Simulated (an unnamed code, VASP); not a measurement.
**One calculation of Ge4S, two programs**

```
Ge S
1.0
     4.16950    0.00000    0.00000
    -2.08475    3.61089    0.00000
     0.00000    0.00000    8.50993
Ge S
4 1
Direct
  0.00000 0.00000 0.73639
  0.00000 0.00000 0.26361
  0.33333 0.66667 0.35235
  0.33333 0.66667 0.64765
  0.00000 0.00000 0.00000
```

Alike in both runs: task relaxation of cell and atoms; functional PBE; k mesh 12 × 12 × 4; occupations gaussian, width 0.1 eV; no spin polarisation.

|  | VASP | unnamed code |
| --- | --- | --- |
| version | VASP 6.6.1 | unnamed code |
| potentials or method | VASP PAW PBE potentials, release 64 (Ge_d, S) | scalar-relativistic, plane waves, PAW |
| plane-wave cutoff (eV) | 600 | 420 |
| valence electrons in the cell | 62 | 62 |

|  | VASP | unnamed code | unnamed code less VASP |
| --- | --- | --- | --- |
| gap on the k mesh at the Fermi level, each at its own relaxed structure (eV) | none | none | - |
| relaxed volume (Å³/atom) | 25.48 | 25.48 | 0.000 |
| relaxed length of the cell vector where the two differ most in proportion (Å) | 8.559 | 8.562 | +0.0033 |

A gap of «none» marks a metal or a gap that the smearing closes.

Time and hardware:

- unnamed code: 55 s of wall time on 1 thread of an Intel Xeon 6975P-C (Granite Rapids), started by `dft run input.yaml --threads 1 --pin off --max-ram 2560MiB --backend cpu --events-out ev --progress --plain --runs-dir out`.

Each time is that of a single run on a shared host, so it is rough. The unnamed code's time covers its whole relaxation, of 5 steps. The unnamed code was a development build.
